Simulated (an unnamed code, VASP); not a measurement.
## One calculation of AgI, two programs

The input INCAR:

```
  PREC = Accurate
  ENCUT = 500
  EDIFF = 1E-6
  ISMEAR = -1
  SIGMA = 0.05
  LREAL = F
  LASPH = T
  NELM = 120
  ALGO = Normal
  ISIF = 2
  LWAVE = F
  LCHARG = F
  NBANDS = 26
  GGA_COMPAT = F
```

File KPOINTS:

```
Automatic mesh
0
Gamma
  7 7 4
```

Contents of POSCAR:

```
AgI
1.0
    4.6203982369      0.0000000000      0.0000000000
   -2.3101991184      4.0013822488      0.0000000000
    0.0000000000      0.0000000000      7.5698027759
I Ag
2 2
Direct
    0.3333333333      0.6666666667      0.5000000000
    0.6666666667      0.3333333333      0.0000000000
    0.3333333333      0.6666666667      0.1300000000
    0.6666666667      0.3333333333      0.6300000000
```

The input input.yaml:

```yaml
crystal:
  lattice:
    - [4.6203982369, 0.0, 0.0]
    - [-2.3101991184, 4.0013822488, 0.0]
    - [0.0, 0.0, 7.5698027759]
  atoms:
    - { symbol: I, position: [0.3333333333, 0.6666666667, 0.5] }
    - { symbol: I, position: [0.6666666667, 0.3333333333, 0.0] }
    - { symbol: Ag, position: [0.3333333333, 0.6666666667, 0.13] }
    - { symbol: Ag, position: [0.6666666667, 0.3333333333, 0.63] }
kpoints:
  mp_grid: { grid: [7, 7, 4] }
scf:
  occupations: { method: fermi_dirac, width: 0.05 }
hamiltonian:
  xc: lda
  pseudopotentials: { kind: all_electron, lapw: { basis_error: 0.002 } }
output:
  forces: true
  stress: true
  eigenvalues: true
```

Change from the starting cell: volume scaled by 1.02.

Alike in both runs: task single point; functional LDA; k mesh 7 × 7 × 4; occupations fermi-dirac, width 0.05 eV; no spin polarisation.

```csv
,VASP,unnamed code
version,VASP 6.6.1,unnamed code
potentials or method,"VASP PAW LDA potentials, release 64 (I, Ag), cutoff 500 eV","all-electron LAPW, scalar-relativistic"
```

```csv
,VASP,unnamed code,unnamed code less VASP
gap on the k mesh at the Fermi level (eV),1.12,1.09,-0.035
least direct gap on the mesh (eV),1.12,1.09,-0.035
pressure (GPa),-2.9,-2.9,+0.01
"traceless stress, the component that is largest in VASP (GPa)",0.20,0.20,-0.002
rms of the force components (eV/Å),0.041,0.041,0.0000
```

LDA's correlation is that of Perdew and Zunger in VASP and of Perdew and Wang (1992) in the unnamed code. Atom by atom the forces differ by 0.000 eV/Å (rms over components). The unnamed code ran all-electron here, and VASP with PAW potentials.

Spin-orbit coupling is off throughout.

Cost of the runs:

|  | VASP | unnamed code |
| --- | --- | --- |
| wall time | not given | 23 s |
| run on | 1 core | 2 threads |
| processor | AMD EPYC 9R45 (Zen 5) | Intel Xeon Platinum 8375C (Ice Lake) |
| launch command | `mpirun -np 1 vasp_std > vasp.out` | `dft run input.yaml --threads 2 --pin off --max-ram 8192MiB --backend cpu --events-out ev --progress --plain --runs-dir out` |

Each time is that of a single run on a shared host, so it is rough. A run may also have computed things that aren't shown. The unnamed code was a development build. These times show the scale of the cost.
